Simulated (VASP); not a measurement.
Input of a VASP 6.6.1 run:

Contents of INCAR:

```
SYSTEM = MgI2
PREC = Accurate ; ENCUT = 600
EDIFF = 1E-6 ; ISMEAR = 0
SIGMA = 0.02 ; LREAL = .FALSE.
LASPH = .TRUE. ; NELM = 80
ALGO = Normal ; ISIF = 3
LWAVE = .FALSE. ; LCHARG = .FALSE.
GGA = PE ; IBRION = 2
NSW = 100 ; EDIFFG = -0.01
```

KPOINTS

```
Automatic mesh
0
G
  6 6 6
  0 0 0
```

The input POSCAR:

```
MgI2
1.0
    2.1041936022      1.2148567426      7.8706507037
   -2.1041936022      1.2148567426      7.8706507037
    0.0000000000     -2.4297134853      7.8706507037
Mg I
1 2
Direct
    0.0000000000      0.0000000000      0.0000000000
    0.7374803393      0.7374803393      0.7374803393
    0.2625196607      0.2625196607      0.2625196607
```

Potentials or basis: VASP PAW PBE potentials, release 64 (Mg, I).

Command:

```console
$ cat potpaw_PBE.64/Mg/POTCAR potpaw_PBE.64/I/POTCAR > POTCAR
$ mpirun -np 1 vasp_std > vasp.out
```

(1) Predict the relaxed cell.

(2) Predict the relaxed volume.

(3) Predict the space group after relaxing (to 0.1 Å).

Answers

(1) a = 8.233 Å, b = 8.233 Å, c = 8.233 Å, α = 29.59°, β = 29.59°, γ = 29.59°.

(2) 40.16 Å³/atom.

(3) R-3m (No. 166).

Time and hardware: the PBE cell relaxation behind this (3 atoms in its input) took 3.3 min of wall time on one MPI rank of Intel Xeon Platinum 8488C (Sapphire Rapids). The host was shared with other jobs, which can slow a run.
